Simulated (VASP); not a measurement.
Set up this calculation in VASP 6.6.1, as the native input.

| Quantity | Value |
| --- | --- |
| Task | single point |
| Functional | PBE |
| Potentials or basis | VASP PAW PBE potentials, release 64 (Zr_sv, Hf_pv, S) |
| Cutoff | 520 eV |
| k mesh | 6 × 6 × 1 |
| Occupations | gaussian, width 0.1 eV |
| Spin | no spin polarisation |
| Dipole correction | no |
| Further INCAR settings | ALGO = Normal; EDIFF = 1e-07; NBANDS = 59 |

The structure of HfZr3S8 lies in POSCAR:

```
HfZr3S8
1.0
    3.5760147800      0.0000000000      0.0000000000
   -1.7880073900      3.0969196400      0.0000000000
    0.0000000000      0.0000000000     23.4090947500
Zr Hf S
3 1 8
Direct
    0.0000000000      0.0000000000      0.0000000000
    0.0000000000      0.0000000000      0.2500000000
    0.0000000000      0.0000000000      0.7500000000
    0.0000000000      0.0000000000      0.5000000000
    0.6666666700      0.3333333300      0.1905225100
    0.6666666700      0.3333333300      0.4405225100
    0.6666666700      0.3333333300      0.6905225100
    0.6666666700      0.3333333300      0.9405225100
    0.3333333300      0.6666666700      0.0594774900
    0.3333333300      0.6666666700      0.3094774900
    0.3333333300      0.6666666700      0.5594774900
    0.3333333300      0.6666666700      0.8094774900
```

One way to write it, as run:

INCAR

```
PREC = Accurate
ENCUT = 520
EDIFF = 1E-7
ISMEAR = 0
SIGMA = 0.1
LREAL = False
LASPH = True
NELM = 100
ALGO = Normal
ISIF = 2
LWAVE = False
LCHARG = True
GGA = PE
LELF = True
LVHAR = True
NBANDS = 59
```

KPOINTS

```
regular mesh
0
Gamma
  6 6 1
```

Potentials or basis: VASP PAW PBE potentials, release 64 (Zr_sv, Hf_pv, S).

The run is started by

```bash
$ cat potpaw_PBE.64/Zr_sv/POTCAR potpaw_PBE.64/Hf_pv/POTCAR potpaw_PBE.64/S/POTCAR > POTCAR
$ mpirun -np 1 vasp_std > vasp.out
```

Results of the run:

| Item | Value |
| --- | --- |
| Pressure | 10.2 GPa |
| Largest force | 1.275 eV/Å |
| Band gap on the k mesh | 1.01 eV (least direct gap 1.63 eV) |

Caveat: the cell stands under pressure; spin-orbit coupling is left out, which moves the levels of the heavy elements; this functional lacks dispersion, which binds layers or chains, so the pressure and a relaxed spacing across them are unreliable; forces of over 1 eV/Å act on the atoms, so gaps and moduli don't describe the material at rest.

It took 2.8 min on 1 thread of Intel(R) Xeon(R) Platinum 8124M CPU @ 3.00GHz (Skylake/Cascade Lake) (shared host), peak memory 0.42 GiB.
